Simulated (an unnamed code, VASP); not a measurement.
## HfO2 in VASP and in the unnamed code

File INCAR:

```
SYSTEM = HfO2
PREC = Accurate
ENCUT = 520
EDIFF = 1E-6
ISMEAR = 0
SIGMA = 0.05
LREAL = .False.
LASPH = .True.
NELM = 60
ALGO = Normal
ISIF = 2
LWAVE = .False.
LCHARG = .True.
GGA = PE
LELF = .True.
LVHAR = .True.
NBANDS = 56
```

Contents of KPOINTS:

```
regular mesh
0
Gamma
  6 6 6
  0 0 0
```

File POSCAR:

```
HfO2
1.0
    5.0976115212      0.0000000000      0.0000000000
    0.0000000000     -5.0976115212      0.0000000000
    0.0000000000      0.0000000000     -5.0976115212
Hf O
4 8
Direct
    0.0220691592      1.0000000000      1.0000000000
    0.5000000000      0.5000000000      1.0000000000
    0.5000000000      1.0000000000      0.5000000000
    0.0000000000      0.5000000000      0.5000000000
    0.2500000000      0.2500000000      0.2500000000
    0.7500000000      0.7500000000      0.2500000000
    0.7500000000      0.2500000000      0.7500000000
    0.2500000000      0.7500000000      0.7500000000
    0.7500000000      0.7500000000      0.7500000000
    0.2500000000      0.2500000000      0.7500000000
    0.2500000000      0.7500000000      0.2500000000
    0.7500000000      0.2500000000      0.2500000000
```

Input for the unnamed code:

```yaml
crystal:
  lattice:
    - [5.0976115212, 0.0, 0.0]
    - [0.0, -5.0976115212, 0.0]
    - [0.0, 0.0, -5.0976115212]
  atoms:
    - { symbol: Hf, position: [0.0220691592, 1.0, 1.0] }
    - { symbol: Hf, position: [0.5, 0.5, 1.0] }
    - { symbol: Hf, position: [0.5, 1.0, 0.5] }
    - { symbol: Hf, position: [0.0, 0.5, 0.5] }
    - { symbol: O, position: [0.25, 0.25, 0.25] }
    - { symbol: O, position: [0.75, 0.75, 0.25] }
    - { symbol: O, position: [0.75, 0.25, 0.75] }
    - { symbol: O, position: [0.25, 0.75, 0.75] }
    - { symbol: O, position: [0.75, 0.75, 0.75] }
    - { symbol: O, position: [0.25, 0.25, 0.75] }
    - { symbol: O, position: [0.25, 0.75, 0.25] }
    - { symbol: O, position: [0.75, 0.25, 0.25] }
basis:
  ecutwfc: 420
kpoints:
  mp_grid: { grid: [6, 6, 6] }
hamiltonian:
  xc: pbe
scf:
  occupations: { method: gaussian, width: 0.05 }
output:
  forces: true
  stress: true
  eigenvalues: true
```

Alike in both runs: task single point; functional PBE; k mesh 6 × 6 × 6; occupations gaussian, width 0.05 eV; no spin polarisation.

```csv
,VASP,unnamed code
version,VASP 6.6.1,unnamed code
potentials or method,"VASP PAW PBE potentials, release 64 (Hf_pv, O)","scalar-relativistic, plane waves, PAW"
plane-wave cutoff (eV),520,420
valence electrons in the cell,88,152
```

```tsv
	VASP	unnamed code	unnamed code less VASP
gap on the k mesh at the Fermi level (eV)	3.64	3.64	-0.004
least direct gap on the mesh (eV)	3.64	3.64	-0.004
pressure (GPa)	-3.2	0.4	+3.62
traceless stress, the component that is largest in VASP (GPa)	-0.12	-0.14	-0.012
rms of the force components (eV/Å)	0.389	0.394	+0.0054
```

Atom by atom the forces differ by 0.011 eV/Å (rms over components). With one functional, cell and mesh, what is left measures potentials, basis and numerics. VASP's potentials hold 88 valence electrons a cell and the unnamed code's 152, so a difference there can come from the potentials and not from the codes.

Neither program's run includes spin-orbit coupling.

Time and hardware:

|  | VASP | unnamed code |
| --- | --- | --- |
| wall time | not given | 38 s |
| run on | 1 core | 1 thread |
| processor | Intel Xeon Platinum 8259CL (Skylake/Cascade Lake) | Intel Xeon Platinum 8259CL (Skylake/Cascade Lake) |
| launch command | `mpirun -np 1 vasp_std > vasp.out` | `dft run input.yaml --threads 1 --pin off --max-ram 2560MiB --backend cpu --events-out ev --progress --plain --runs-dir out` |

Each run was timed once on a host shared with other jobs, which can slow it. A run may also have computed things that aren't shown. The unnamed code was a development build.
